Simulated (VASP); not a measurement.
# Ir4W (P4/nmm) in VASP: single point with PBE

Aim: the single point of Ir4W with PBE.

Everything below comes from runs of VASP 6.6.1. Logs are shortened: lines on timing, memory, paths and dates and some standing lists are left out, and cuts for length are marked.

### Step 1. The cell of the first run

It takes space group P4/nmm (No. 129, tetragonal). Conventional cell: a = 3.858 Å, b = 3.858 Å, c = 11.835 Å, α = 90.00°, β = 90.00°, γ = 90.00°. Ir (site symmetry 2mm) has 6 Ir at 2.49 to 3.43 Å and 2 W at 2.58 Å within 3.5 Å. Ir (site symmetry -4m2) has 4 W at 2.58 Å and 6 Ir at 2.73 to 3.43 Å within 3.5 Å. Within 3.3 Å of Ir (site symmetry -4m2) lie 6 Ir at 2.49 to 2.73 Å. Within 3.4 Å of W (site symmetry 4mm) lie 8 Ir at 2.58 Å.

The cell was generated, and may not be a known phase.

### Step 2. Single point, PBE

File INCAR:

```
SYSTEM = Ir4W
ALGO = Normal
EDIFF = 1E-6
ENCUT = 500
GGA = PE
GGA_COMPAT = .FALSE.
ISIF = 2
ISMEAR = 0
LASPH = .TRUE.
LCHARG = .FALSE.
LREAL = .FALSE.
LWAVE = .FALSE.
NBANDS = 61
NELM = 120
PREC = Accurate
SIGMA = 0.2
```

File KPOINTS:

```
k-points
0
G
  4 4 2
  0 0 0
```

File POSCAR:

```
Ir4W
1.0
    3.8580885421      0.0000000000      0.0000000000
    0.0000000000      3.8580885421      0.0000000000
    0.0000000000      0.0000000000     11.8354178548
Ir W
8 2
Direct
    0.5000000000      0.5000000000      0.2103483984
    0.0000000000      0.0000000000      0.2103483984
    0.0000000000      0.0000000000      0.7896516016
    0.5000000000      0.5000000000      0.7896516016
    0.5000000000      0.5000000000      0.5000000000
    0.0000000000      0.0000000000      0.5000000000
    0.5000000000      0.5000000000      0.0000000000
    0.0000000000      0.0000000000      0.0000000000
    0.5000000000      0.0000000000      0.6452042736
    0.0000000000      0.5000000000      0.3547957264
```

Potentials or basis: VASP PAW PBE potentials, release 64 (Ir, W_sv).

The run is started by

```
$ cat potpaw_PBE.64/Ir/POTCAR potpaw_PBE.64/W_sv/POTCAR > POTCAR
$ mpirun -np 1 vasp_std > vasp.out
```

OUTCAR:

```text
SYSTEM = Ir4W
   EDIFF = 1E-6
   ENCUT = 500
   GGA = PE
   ISIF = 2
   ISMEAR = 0
   LASPH = .TRUE.
   LREAL = .FALSE.
   NELM = 120
   PREC = Accurate

 ion  position               nearest neighbor table
   1  0.500  0.500  0.210-   7 2.49  10 2.58  10 2.58   2 2.73   2 2.73   2 2.73   2 2.73
   2  0.000  0.000  0.210-   8 2.49  10 2.58  10 2.58   1 2.73   1 2.73   1 2.73   1 2.73
   3  0.000  0.000  0.790-   8 2.49   9 2.58   9 2.58   4 2.73   4 2.73   4 2.73   4 2.73
   4  0.500  0.500  0.790-   7 2.49   9 2.58   9 2.58   3 2.73   3 2.73   3 2.73   3 2.73
   5  0.500  0.500  0.500-   9 2.58  10 2.58   9 2.58  10 2.58   6 2.73   6 2.73   6 2.73   6 2.73

   6  0.000  0.000  0.500-   9 2.58  10 2.58  10 2.58   9 2.58   5 2.73   5 2.73   5 2.73   5 2.73

   7  0.500  0.500  0.000-   1 2.49   4 2.49   8 2.73   8 2.73   8 2.73   8 2.73
   8  0.000  0.000  0.000-   2 2.49   3 2.49   7 2.73   7 2.73   7 2.73   7 2.73
   9  0.500  0.000  0.645-   3 2.58   4 2.58   4 2.58   3 2.58   5 2.58   5 2.58   6 2.58   6 2.58

  10  0.000  0.500  0.355-   1 2.58   2 2.58   2 2.58   1 2.58   5 2.58   6 2.58   6 2.58   5 2.58

  LATTYP: Found a simple tetragonal cell.
 ALAT       =     3.8580885421
 C/A-ratio  =     3.0676895374

  Lattice vectors:

 A1 = (   3.8580885421,   0.0000000000,   0.0000000000)
 A2 = (   0.0000000000,   3.8580885421,   0.0000000000)
 A3 = (   0.0000000000,   0.0000000000,  11.8354178548)

Analysis of symmetry for initial positions (statically):
=====================================================================
 Subroutine PRICEL returns:
 Original cell was already a primitive cell.

 Routine SETGRP: Setting up the symmetry group for a
 simple tetragonal supercell.

 Subroutine GETGRP returns: Found 16 space group operations
 (whereof  8 operations were pure point group operations)
 out of a pool of 16 trial point group operations.

The static configuration has the point symmetry D_2d.
 The point group associated with its full space group is D_4h.

Analysis of symmetry for dynamics (positions and initial velocities):
=====================================================================
 Subroutine PRICEL returns:
 Original cell was already a primitive cell.

 Routine SETGRP: Setting up the symmetry group for a
 simple tetragonal supercell.

 Subroutine GETGRP returns: Found 16 space group operations
 (whereof  8 operations were pure point group operations)
 out of a pool of 16 trial point group operations.

The dynamic configuration has the point symmetry D_2d.
 The point group associated with its full space group is D_4h.

 Subroutine INISYM returns: Found 16 space group operations
 (whereof  8 operations are pure point group operations),
 and found     1 'primitive' translations

----------------------------------------------------------------------------------------

                                     Primitive cell

  volume of cell :     176.1684

  direct lattice vectors                    reciprocal lattice vectors
     3.858088542  0.000000000  0.000000000     0.259195710  0.000000000  0.000000000
     0.000000000  3.858088542  0.000000000     0.000000000  0.259195710  0.000000000
     0.000000000  0.000000000 11.835417855     0.000000000  0.000000000  0.084492158

  length of vectors
     3.858088542  3.858088542 11.835417855     0.259195710  0.259195710  0.084492158

  position of ions in fractional coordinates (direct lattice)
     0.500000000  0.500000000  0.210348398
     0.000000000  0.000000000  0.210348398
     0.000000000  0.000000000  0.789651602
     0.500000000  0.500000000  0.789651602
     0.500000000  0.500000000  0.500000000
     0.000000000  0.000000000  0.500000000
     0.500000000  0.500000000  0.000000000
     0.000000000  0.000000000  0.000000000
     0.500000000  0.000000000  0.645204274
     0.000000000  0.500000000  0.354795726

  ion indices of the primitive-cell ions
   primitive index   ion index
                 1           1
                 2           2
                 3           3
                 4           4
                 5           5
                 6           6
                 7           7
                 8           8
                 9           9
                10          10

----------------------------------------------------------------------------------------

 KPOINTS: k-points

Automatic generation of k-mesh.
 Grid dimensions read from file:
 generate k-points for:    4    4    2

 Generating k-lattice:

  Cartesian coordinates                     Fractional coordinates (reciprocal lattice)
     0.064798928  0.000000000  0.000000000     0.250000000  0.000000000  0.000000000
     0.000000000  0.064798928  0.000000000     0.000000000  0.250000000  0.000000000
     0.000000000  0.000000000  0.042246079     0.000000000  0.000000000  0.500000000

  Length of vectors
     0.064798928  0.064798928  0.042246079

  Shift w.r.t. Gamma in fractional coordinates (k-lattice)
     0.000000000  0.000000000  0.000000000

 Subroutine IBZKPT returns following result:
 ===========================================

 Found     12 irreducible k-points:

 Following reciprocal coordinates:
            Coordinates               Weight
  0.000000  0.000000  0.000000      1.000000
  0.250000  0.000000  0.000000      4.000000
  0.500000  0.000000  0.000000      2.000000
  0.250000  0.250000  0.000000      4.000000
  0.500000  0.250000  0.000000      4.000000
  0.500000  0.500000  0.000000      1.000000
  0.000000  0.000000  0.500000      1.000000
  0.250000  0.000000  0.500000      4.000000
  0.500000  0.000000  0.500000      2.000000
  0.250000  0.250000  0.500000      4.000000
  0.500000  0.250000  0.500000      4.000000
  0.500000  0.500000  0.500000      1.000000
   k-points           NKPTS =     12   k-points in BZ     NKDIM =     12   number of bands    NBANDS=     61
   number of dos      NEDOS =    301   number of ions     NIONS =     10
   total plane-waves  NPLWV =  70560
   dimension x,y,z NGX =    28 NGY =   28 NGZ =   90
   dimension x,y,z NGXF=    56 NGYF=   56 NGZF=  180
   ions per type =               8   2
   NGX,Y,Z   is equivalent  to a cutoff of  12.07, 12.07, 12.64 a.u.
   NGXF,Y,Z  is equivalent  to a cutoff of  24.13, 24.13, 25.28 a.u.
 SYSTEM =  Ir4W
   PREC   = accura    normal or accurate (medium, high low for compatibility)
   ISTART =      0    job   : 0-new  1-cont  2-samecut
   ICHARG =      2    charge: 1-file 2-atom 10-const
   ISPIN  =      1    spin polarized calculation?
   LNONCOLLINEAR =      F non collinear calculations
   LSORBIT =      F    spin-orbit coupling
   LASPH  =      T    aspherical Exc in radial PAW
   ENCUT  =  500.0 eV  36.75 Ry    6.06 a.u.   7.03  7.03 21.58*2*pi/ulx,y,z
   NELM   =    120;   NELMIN=  2; NELMDL= -5     # of ELM steps
   EDIFF  = 0.1E-05   stopping-criterion for ELM
   LREAL  =      F    real-space projection
   EDIFFG = 0.1E-04   stopping-criterion for IOM
   NSW    =      0    number of steps for IOM
   IBRION =     -1    ionic relax: 0-MD 1-quasi-New 2-CG
   NFREE  =      0    steps in history (QN), initial steepest desc. (CG)
   ISIF   =      2    stress and relaxation
   ISYM   =      2    0-nonsym 1-usesym 2-fastsym
   POTIM  = 0.5000    time-step for ionic-motion
   TEBEG  =    0.0;   TEEND  =   0.0 temperature during run
   PSTRESS=    0.0 pullay stress
   NELECT =     100.0000    total number of electrons
   NUPDOWN=      -1.0000    fix difference up-down
   EMIN   =  10.00;   EMAX   =-10.00  energy-range for DOS
   EFERMI =   0.00;   METHOD = LEGACY
   ISMEAR =     0;   SIGMA  =   0.20  broadening in eV -4-tet -1-fermi 0-gaus
   EFERMI_NEDOS =   21; number of points for ismear=-14 and -15
   IALGO  =     38    algorithm
   IMIX   =      4    mixing-type and parameters
     AMIX     =   0.40;   BMIX     =  1.00
     AMIX_MAG =   1.60;   BMIX_MAG =  1.00
  volume/ion in A,a.u.               =      17.62       118.88
  Fermi-wavevector in a.u.,A,eV,Ry     =   1.355498  2.561520 24.998997  1.837374
  Thomas-Fermi vector in A             =   2.482580
   LORBIT       =      0    0 simple, 1 ext, 2 COOP (PROOUT), +10 PAW based schemes
   GGA     = PE    functional components
   LHFCALC =     F    Hartree Fock is set to
   AEXX    =    0.0000 exact exchange contribution
   IVDW    =     0    specifies the selected vdW correction
   LEPSILON=     F    determine dielectric tensor
   LRPA    =     F    only Hartree local field effects (RPA)
 non-spin polarized calculation
 Gauss-broadening in eV      SIGMA  =   0.20
  energy-cutoff  :      500.00
  volume of cell :      176.17
 maximum number of plane-waves:      4516
   NGX = 15   NGY = 15   NGZ = 43

 number of electron     100.0000002 magnetization

 Free energy of the ion-electron system (eV)
  ---------------------------------------------------
  ext. energy  EPLUGINS =         0.00000000
  ---------------------------------------------------
  free energy    TOTEN  =       -91.32043980 eV

  energy without entropy =      -91.06127975  energy(sigma->0) =      -91.19085977

 E-fermi :   7.5761     XC(G=0): -12.5453

 val. band max:        7.5327496458   @ k =   0.2500   0.0000   0.5000
 cond. band min:       7.5813586958   @ k =   0.0000   0.0000   0.0000
 fundamental gap:      0.0486090499
 Fermi energy:         7.5760652783

 k-point     1 :       0.0000    0.0000    0.0000
  band No.  band energies     occupation
      1     -66.9716      2.00000
      2     -66.9704      2.00000
      3     -31.2219      2.00000
      4     -31.2102      2.00000
      5     -31.1729      2.00000
      6     -31.1729      2.00000
[... 53 lines left out ...]
     60      10.2336      0.00000
     61      10.2585      0.00000

 k-point     2 :       0.2500    0.0000    0.0000
  band No.  band energies     occupation
      1     -66.9712      2.00000
      2     -66.9703      2.00000
      3     -31.2171      2.00000
      4     -31.2089      2.00000
      5     -31.1811      2.00000
      6     -31.1773      2.00000
[... 53 lines left out ...]
     60       9.7328      0.00000
     61      10.0896      0.00000

 k-point     3 :       0.5000    0.0000    0.0000
  band No.  band energies     occupation
      1     -66.9706      2.00000
      2     -66.9706      2.00000
      3     -31.2101      2.00000
      4     -31.2101      2.00000
      5     -31.1880      2.00000
      6     -31.1880      2.00000
[... 565 lines left out ...]
     60       9.5172      0.00000
     61       9.8281      0.00000

 k-point    12 :       0.5000    0.5000    0.5000
  band No.  band energies     occupation
      1     -66.9701      2.00000
      2     -66.9701      2.00000
      3     -31.2040      2.00000
      4     -31.2040      2.00000
      5     -31.1935      2.00000
      6     -31.1935      2.00000
[... 53 lines left out ...]
     60       9.4576      0.00000
     61      10.7653      0.00000

------------------------ aborting loop because EDIFF is reached ----------------------------------------

  FORCE on cell =-STRESS in cart. coord.  units (eV):
  Direction    XX          YY          ZZ          XY          YZ          ZX
  --------------------------------------------------------------------------------------
  -------------------------------------------------------------------------------------
  Total        0.4257959      0.4257959      0.6595145      0.0000000      0.0000000     -0.0000000
  in kB        3.8724348      3.8724348      5.9980070      0.0000000      0.0000000     -0.0000000
  external PRESSURE =       4.5809588 kB  Pullay stress =       0.0000000 kB

 VOLUME and BASIS-vectors are now :
 -----------------------------------------------------------------------------
  energy-cutoff  :      500.00
  volume of cell :      176.17
      direct lattice vectors                 reciprocal lattice vectors
     3.858088542  0.000000000  0.000000000     0.259195710  0.000000000  0.000000000
     0.000000000  3.858088542  0.000000000     0.000000000  0.259195710  0.000000000
     0.000000000  0.000000000 11.835417855     0.000000000  0.000000000  0.084492158

 POSITION                                       TOTAL-FORCE (eV/Angst)
 -----------------------------------------------------------------------------------
      1.92904      1.92904      2.48956        -0.000000     -0.000000     -0.079083
      0.00000      0.00000      2.48956        -0.000000     -0.000000     -0.079083
      0.00000      0.00000      9.34586        -0.000000      0.000000      0.079083
      1.92904      1.92904      9.34586        -0.000000      0.000000      0.079083
      1.92904      1.92904      5.91771         0.000000      0.000000     -0.000000
      0.00000      0.00000      5.91771        -0.000000     -0.000000     -0.000000
      1.92904      1.92904      0.00000         0.000000     -0.000000     -0.000000
      0.00000      0.00000      0.00000        -0.000000      0.000000     -0.000000
      1.92904      0.00000      7.63626        -0.000000     -0.000000     -0.062463
      0.00000      1.92904      4.19916        -0.000000     -0.000000      0.062463
 -----------------------------------------------------------------------------------
    total drift:                                0.000000      0.000000      0.000000

  FREE ENERGIE OF THE ION-ELECTRON SYSTEM (eV)
  ---------------------------------------------------
  free  energy   TOTEN  =       -91.3204397966 eV

  energy  without entropy=      -91.0612797486  energy(sigma->0) =      -91.19085977
```

Wall time 3.8 min (1 thread of Intel Xeon (Emerald Rapids), shared host); peak memory 0.3 GiB.

Results:

| Property | Result |
| --- | --- |
| Free energy | -91.3204 eV |
| Pressure | 0.5 GPa |
| Largest force | 0.079 eV/Å |
| Band gap on the k mesh | zero (bands 50 and 51 overlap by 1.89 eV) |

Forces on the atoms (eV/Å):
```
Ir   0.000  0.000 -0.079
Ir   0.000  0.000 -0.079
Ir   0.000  0.000  0.079
Ir   0.000  0.000  0.079
Ir   0.000  0.000  0.000
Ir   0.000  0.000  0.000
Ir   0.000  0.000  0.000
Ir   0.000  0.000  0.000
W    0.000  0.000 -0.062
W    0.000  0.000  0.062
```

Stress tensor (GPa, compression positive):
```
0.39 0.00 0.00
0.00 0.39 0.00
0.00 0.00 0.60
```

Levels at points of the mesh, in eV from the Fermi level:
```tsv
k point	band 47	band 48	band 49	band 50	band 51	band 52
(0.00, 0.00, 0.00)	0.42	0.74	0.78	1.21	1.22	1.30
(0.50, 0.00, 0.00)	-1.44	-1.44	-0.86	-0.86	-0.69	-0.69
(0.50, 0.50, 0.00)	-0.21	-0.21	0.12	0.12	0.53	0.53
(0.00, 0.00, 0.50)	0.43	0.57	0.76	1.20	1.29	1.29
(0.50, 0.00, 0.50)	-1.51	-1.51	-1.21	-1.21	-0.58	-0.58
(0.50, 0.50, 0.50)	-0.56	-0.56	0.04	0.04	0.53	0.53
```

Caveat: the k points lie up to 0.41 Å⁻¹ apart, too coarse for converged energies and pressures of a metal; spin-orbit coupling is left out, which moves the levels of the heavy elements.

The gap in the log of VASP goes by the Fermi energy; the results here count the filled bands.